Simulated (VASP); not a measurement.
# Be2SeO2 (P3m1) in VASP: further runs

Runs on Be2SeO2. Level: PBE. Tasks: single point, relaxation of cell and atoms.

Program: VASP 6.6.1. These are calculated values, not measurements. Logs are shortened: lines on timing, memory, paths and dates and some standing lists are left out, and cuts for length are marked.

## 1. The cell of the first run

Symmetry: P3m1, No. 156, trigonal system. Conventional cell: a = 2.893 Å, b = 2.893 Å, c = 7.577 Å, α = 90.00°, β = 90.00°, γ = 120.00°. Be (site symmetry 3m) has 4 O at 1.51 to 1.80 Å within 2.0 Å. Within 2.0 Å of Be (site symmetry 3m) lie 1 O at 1.50 Å. Se (site symmetry 3m) has 1 Be at 2.24 Å and 3 O at 2.35 Å and 6 Se at 2.89 Å within 3.0 Å. Within 2.0 Å of O (site symmetry 3m) lie 1 Be at 1.51 Å. Within 2.0 Å of O (site symmetry 3m) lie 4 Be at 1.50 to 1.80 Å.

## 2. Single point, PBE

The input, INCAR:

```
SYSTEM = Be2SeO2
PREC     = Accurate       ! precision mode
ENCUT    = 600            ! plane-wave cutoff, eV
EDIFF    = 1E-6           ! SCF threshold, eV
ISMEAR   = 0              ! smearing method
SIGMA    = 0.2            ! smearing width, eV
LREAL    = .FALSE.        ! projectors in reciprocal space
LASPH    = .TRUE.         ! aspherical terms in the spheres
NELM     = 120            ! most SCF steps
ALGO     = Normal         ! electronic algorithm
ISIF     = 2              ! what is computed and relaxed
LWAVE    = .FALSE.        ! write WAVECAR
LCHARG   = .FALSE.        ! write CHGCAR
GGA      = PE             ! functional
NBANDS   = 19             ! bands
GGA_COMPAT= .FALSE.
```

The input, KPOINTS:

```
Automatic mesh
0
G
  7 7 2
  0 0 0
```

The input, POSCAR:

```
Be2SeO2
1.0
    2.8926612608      0.0000000000      0.0000000000
   -1.4463306304      2.5051181364      0.0000000000
    0.0000000000      0.0000000000      7.5772500695
Be Se O
2 1 2
Direct
    0.6666666667      0.3333333333      0.2761322520
    0.3333333333      0.6666666667     -0.0102330850
    0.3333333333      0.6666666667      0.6934944957
    0.6666666667      0.3333333333      0.4753674830
    0.3333333333      0.6666666667      0.1872388543
```

Potentials or basis: VASP PAW PBE potentials, release 64 (Be, Se, O).

Launch:

```bash
$ cat potpaw_PBE.64/Be/POTCAR potpaw_PBE.64/Se/POTCAR potpaw_PBE.64/O/POTCAR > POTCAR
$ mpirun -np 1 vasp_std > vasp.out
```

OUTCAR:

```text
SYSTEM = Be2SeO2
   PREC = Accurate
   ENCUT = 600
   EDIFF = 1E-6
   ISMEAR = 0
   LREAL = .FALSE.
   LASPH = .TRUE.
   NELM = 120
   ISIF = 2
   GGA = PE

 ion  position               nearest neighbor table
   1  0.667  0.333  0.276-   4 1.51   5 1.80   5 1.80   5 1.80
   2  0.333  0.667  0.990-   5 1.50   3 2.24
   3  0.333  0.667  0.693-   2 2.24   4 2.35   4 2.35   4 2.35
   4  0.667  0.333  0.475-   1 1.51   3 2.35   3 2.35   3 2.35
   5  0.333  0.667  0.187-   2 1.50   1 1.80   1 1.80   1 1.80

  LATTYP: Found a hexagonal cell.
 ALAT       =     2.8926612608
 C/A-ratio  =     2.6194736910

  Lattice vectors:

 A1 = (   2.8926612608,   0.0000000000,   0.0000000000)
 A2 = (  -1.4463306304,   2.5051181364,   0.0000000000)
 A3 = (   0.0000000000,   0.0000000000,   7.5772500695)

Analysis of symmetry for initial positions (statically):
=====================================================================
 Subroutine PRICEL returns:
 Original cell was already a primitive cell.

 Routine SETGRP: Setting up the symmetry group for a
 hexagonal supercell.

 Subroutine GETGRP returns: Found  6 space group operations
 (whereof  6 operations were pure point group operations)
 out of a pool of 24 trial point group operations.

The static configuration has the point symmetry C_3v.

Analysis of symmetry for dynamics (positions and initial velocities):
=====================================================================
 Subroutine PRICEL returns:
 Original cell was already a primitive cell.

 Routine SETGRP: Setting up the symmetry group for a
 hexagonal supercell.

 Subroutine GETGRP returns: Found  6 space group operations
 (whereof  6 operations were pure point group operations)
 out of a pool of 24 trial point group operations.

The dynamic configuration has the point symmetry C_3v.

 Subroutine INISYM returns: Found  6 space group operations
 (whereof  6 operations are pure point group operations),
 and found     1 'primitive' translations

----------------------------------------------------------------------------------------

                                     Primitive cell

  volume of cell :      54.9082

  direct lattice vectors                    reciprocal lattice vectors
     2.892661261  0.000000000  0.000000000     0.345702421  0.199591386  0.000000000
    -1.446330630  2.505118136  0.000000000     0.000000000  0.399182771  0.000000000
     0.000000000  0.000000000  7.577250069     0.000000000  0.000000000  0.131974000

  length of vectors
     2.892661261  2.892661261  7.577250069     0.399182771  0.399182771  0.131974000

  position of ions in fractional coordinates (direct lattice)
     0.666666667  0.333333333  0.276132252
     0.333333333  0.666666667  0.989766915
     0.333333333  0.666666667  0.693494496
     0.666666667  0.333333333  0.475367483
     0.333333333  0.666666667  0.187238854

  ion indices of the primitive-cell ions
   primitive index   ion index
                 1           1
                 2           2
                 3           3
                 4           4
                 5           5

----------------------------------------------------------------------------------------

 KPOINTS: Automatic mesh

Automatic generation of k-mesh.
 Grid dimensions read from file:
 generate k-points for:    7    7    2

 Generating k-lattice:

  Cartesian coordinates                     Fractional coordinates (reciprocal lattice)
     0.049386060  0.028513055  0.000000000     0.142857143  0.000000000  0.000000000
     0.000000000  0.057026110  0.000000000     0.000000000  0.142857143  0.000000000
     0.000000000  0.000000000  0.065987000     0.000000000  0.000000000  0.500000000

  Length of vectors
     0.057026110  0.057026110  0.065987000

  Shift w.r.t. Gamma in fractional coordinates (k-lattice)
     0.000000000  0.000000000  0.000000000

 Subroutine IBZKPT returns following result:
 ===========================================

 Found     16 irreducible k-points:

 Following reciprocal coordinates:
            Coordinates               Weight
  0.000000  0.000000  0.000000      1.000000
  0.142857  0.000000  0.000000      6.000000
  0.285714 -0.000000  0.000000      6.000000
  0.428571 -0.000000  0.000000      6.000000
  0.142857  0.142857  0.000000      6.000000
  0.285714  0.142857  0.000000     12.000000
[... 8 lines left out ...]
  0.428571  0.142857  0.500000      6.000000
  0.285714  0.285714  0.500000      6.000000
   k-points           NKPTS =     16   k-points in BZ     NKDIM =     16   number of bands    NBANDS=     19
   number of dos      NEDOS =    301   number of ions     NIONS =      5
   total plane-waves  NPLWV =  36864
   dimension x,y,z NGX =    24 NGY =   24 NGZ =   64
   dimension x,y,z NGXF=    48 NGYF=   48 NGZF=  128
   ions per type =               2   1   2
   NGX,Y,Z   is equivalent  to a cutoff of  13.79, 13.79, 14.04 a.u.
   NGXF,Y,Z  is equivalent  to a cutoff of  27.59, 27.59, 28.08 a.u.
 SYSTEM =  Be2SeO2
   PREC   = accura    normal or accurate (medium, high low for compatibility)
   ISTART =      0    job   : 0-new  1-cont  2-samecut
   ICHARG =      2    charge: 1-file 2-atom 10-const
   ISPIN  =      1    spin polarized calculation?
   LNONCOLLINEAR =      F non collinear calculations
   LSORBIT =      F    spin-orbit coupling
   LASPH  =      T    aspherical Exc in radial PAW
   ENCUT  =  600.0 eV  44.10 Ry    6.64 a.u.   5.78  5.78 15.13*2*pi/ulx,y,z
   NELM   =    120;   NELMIN=  2; NELMDL= -5     # of ELM steps
   EDIFF  = 0.1E-05   stopping-criterion for ELM
   LREAL  =      F    real-space projection
   EDIFFG = 0.1E-04   stopping-criterion for IOM
   NSW    =      0    number of steps for IOM
   IBRION =     -1    ionic relax: 0-MD 1-quasi-New 2-CG
   NFREE  =      0    steps in history (QN), initial steepest desc. (CG)
   ISIF   =      2    stress and relaxation
   ISYM   =      2    0-nonsym 1-usesym 2-fastsym
   POTIM  = 0.5000    time-step for ionic-motion
   TEBEG  =    0.0;   TEEND  =   0.0 temperature during run
   PSTRESS=    0.0 pullay stress
   NELECT =      22.0000    total number of electrons
   NUPDOWN=      -1.0000    fix difference up-down
   EMIN   =  10.00;   EMAX   =-10.00  energy-range for DOS
   EFERMI =   0.00;   METHOD = LEGACY
   ISMEAR =     0;   SIGMA  =   0.20  broadening in eV -4-tet -1-fermi 0-gaus
   EFERMI_NEDOS =   21; number of points for ismear=-14 and -15
   IALGO  =     38    algorithm
   IMIX   =      4    mixing-type and parameters
     AMIX     =   0.40;   BMIX     =  1.00
     AMIX_MAG =   1.60;   BMIX_MAG =  1.00
  volume/ion in A,a.u.               =      10.98        74.11
  Fermi-wavevector in a.u.,A,eV,Ry     =   1.206896  2.280703 19.818225  1.456598
  Thomas-Fermi vector in A             =   2.342550
   LORBIT       =      0    0 simple, 1 ext, 2 COOP (PROOUT), +10 PAW based schemes
   GGA     = PE    functional components
   LHFCALC =     F    Hartree Fock is set to
   AEXX    =    0.0000 exact exchange contribution
   IVDW    =     0    specifies the selected vdW correction
   LEPSILON=     F    determine dielectric tensor
   LRPA    =     F    only Hartree local field effects (RPA)
 non-spin polarized calculation
 Gauss-broadening in eV      SIGMA  =   0.20
  energy-cutoff  :      600.00
  volume of cell :       54.91
 maximum number of plane-waves:      1852
 NGX is ok and might be reduce to    24

 number of electron      21.9999999 magnetization

 Free energy of the ion-electron system (eV)
  ---------------------------------------------------
  ext. energy  EPLUGINS =         0.00000000
  ---------------------------------------------------
  free energy    TOTEN  =       -25.37409446 eV

  energy without entropy =      -25.33959423  energy(sigma->0) =      -25.35684434

 E-fermi :   4.8764     XC(G=0): -10.4192

 val. band max:        4.8514951266   @ k =   0.4286   0.1429   0.5000
 cond. band min:       4.9723221395   @ k =   0.2857   0.2857   0.5000
 fundamental gap:      0.1208270129
 Fermi energy:         4.8764388620

 k-point     1 :       0.0000    0.0000    0.0000
  band No.  band energies     occupation
      1     -15.7778      2.00000
      2     -13.7103      2.00000
      3     -10.1957      2.00000
      4      -2.1422      2.00000
      5      -1.6583      2.00000
      6       0.9464      2.00000
[... 11 lines left out ...]
     18      15.4243      0.00000
     19      16.0229      0.00000

 k-point     2 :       0.1429    0.0000    0.0000
  band No.  band energies     occupation
      1     -15.6325      2.00000
      2     -13.4758      2.00000
      3      -9.9087      2.00000
      4      -2.0062      2.00000
      5      -1.4639      2.00000
      6       0.1869      2.00000
[... 11 lines left out ...]
     18      15.1319      0.00000
     19      16.2333      0.00000

 k-point     3 :       0.2857   -0.0000    0.0000
  band No.  band energies     occupation
      1     -15.2807      2.00000
      2     -12.9051      2.00000
      3      -9.0933      2.00000
      4      -1.9654      2.00000
      5      -1.5420      2.00000
      6      -0.3797      2.00000
[... 11 lines left out ...]
     18      14.1625      0.00000
     19      16.0768      0.00000

 k-point     4 :       0.4286   -0.0000    0.0000
  band No.  band energies     occupation
      1     -14.9677      2.00000
      2     -12.3965      2.00000
      3      -8.0784      2.00000
      4      -2.7786      2.00000
      5      -2.0429      2.00000
      6      -1.1423      2.00000
[... 11 lines left out ...]
     18      14.5199      0.00000
     19      15.1993      0.00000

 k-point     5 :       0.1429    0.1429    0.0000
  band No.  band energies     occupation
      1     -15.3826      2.00000
      2     -13.0714      2.00000
      3      -9.3531      2.00000
      4      -1.8410      2.00000
      5      -1.3977      2.00000
      6      -0.4079      2.00000
[... 11 lines left out ...]
     18      15.7493      0.00000
     19      16.1589      0.00000
[... 158 lines left out ...]
      2     -13.0735      2.00000
      3      -9.3462      2.00000
      4      -2.0648      2.00000
      5      -1.0728      2.00000
      6      -0.4854      2.00000
[... 11 lines left out ...]
     18      15.6912      0.00000
     19      16.3266      0.00000

 k-point    14 :       0.2857    0.1429    0.5000
  band No.  band energies     occupation
      1     -15.0426      2.00000
      2     -12.5227      2.00000
      3      -8.3759      2.00000
      4      -2.2587      2.00000
      5      -1.5543      2.00000
      6      -0.6135      2.00000
[... 11 lines left out ...]
     18      14.8545      0.00000
     19      15.7151      0.00000

 k-point    15 :       0.4286    0.1429    0.5000
  band No.  band energies     occupation
      1     -14.8790      2.00000
      2     -12.2609      2.00000
      3      -7.7104      2.00000
      4      -2.7635      2.00000
      5      -2.0472      2.00000
      6      -1.1140      2.00000
[... 11 lines left out ...]
     18      14.8497      0.00000
     19      15.3248      0.00000

 k-point    16 :       0.2857    0.2857    0.5000
  band No.  band energies     occupation
      1     -14.8413      2.00000
      2     -12.2096      2.00000
      3      -7.5624      2.00000
      4      -2.3086      2.00000
      5      -1.5210      2.00000
      6      -1.3193      2.00000
[... 11 lines left out ...]
     18      15.2933      0.00000
     19      16.1155      0.00000

------------------------ aborting loop because EDIFF is reached ----------------------------------------

  FORCE on cell =-STRESS in cart. coord.  units (eV):
  Direction    XX          YY          ZZ          XY          YZ          ZX
  --------------------------------------------------------------------------------------
  -------------------------------------------------------------------------------------
  Total        0.0075074      0.0075074     -0.0730379      0.0000000      0.0000000      0.0000000
  in kB        0.2190584      0.2190584     -2.1311865      0.0000000      0.0000000      0.0000000
  external PRESSURE =      -0.5643566 kB  Pullay stress =       0.0000000 kB

 VOLUME and BASIS-vectors are now :
 -----------------------------------------------------------------------------
  energy-cutoff  :      600.00
  volume of cell :       54.91
      direct lattice vectors                 reciprocal lattice vectors
     2.892661261  0.000000000  0.000000000     0.345702421  0.199591386  0.000000000
    -1.446330630  2.505118136  0.000000000     0.000000000  0.399182771  0.000000000
     0.000000000  0.000000000  7.577250069     0.000000000  0.000000000  0.131974000

 POSITION                                       TOTAL-FORCE (eV/Angst)
 -----------------------------------------------------------------------------------
      1.44633      0.83504      2.09232        -0.000000      0.000000      0.002012
     -0.00000      1.67008      7.49971         0.000000      0.000000     -0.006713
     -0.00000      1.67008      5.25478        -0.000000     -0.000000     -0.032349
      1.44633      0.83504      3.60198        -0.000000      0.000000      0.040341
     -0.00000      1.67008      1.41876         0.000000     -0.000000     -0.003292
 -----------------------------------------------------------------------------------
    total drift:                                0.000000      0.000000     -0.000316

  FREE ENERGIE OF THE ION-ELECTRON SYSTEM (eV)
  ---------------------------------------------------
  free  energy   TOTEN  =       -25.3740944627 eV

  energy  without entropy=      -25.3395942254  energy(sigma->0) =      -25.35684434
```

It took 38 s on 1 thread of Intel Xeon 8481C, shared host; peak memory 0.19 GiB.

What came out:

```
Free energy            : -25.3741 eV
Pressure               : -0.1 GPa
Largest force          : 0.040 eV/Å
Band gap on the k mesh : zero (bands 11 and 12 overlap by 1.88 eV)
```

Forces in eV/Å, atoms in the order of the input:
```
Be   0.000  0.000  0.002
Be   0.000  0.000 -0.007
Se   0.000  0.000 -0.032
O    0.000  0.000  0.040
O    0.000  0.000 -0.003
```

Levels at points of the mesh, in eV from the Fermi level:
```tsv
k point	band 8	band 9	band 10	band 11	band 12	band 13	band 14	band 15
(0.00, 0.00, 0.00)	-1.67	-0.89	-0.89	1.00	3.25	3.25	5.84	8.84
(0.00, 0.00, 0.50)	-2.57	-0.90	-0.90	1.78	3.26	3.26	5.20	9.45
```

Caveat: the k points lie up to 0.41 Å⁻¹ apart, too coarse for converged energies and pressures of a metal.

[end of part 1 of 2]

The gap in the log of VASP goes by the Fermi energy; the results here count the filled bands.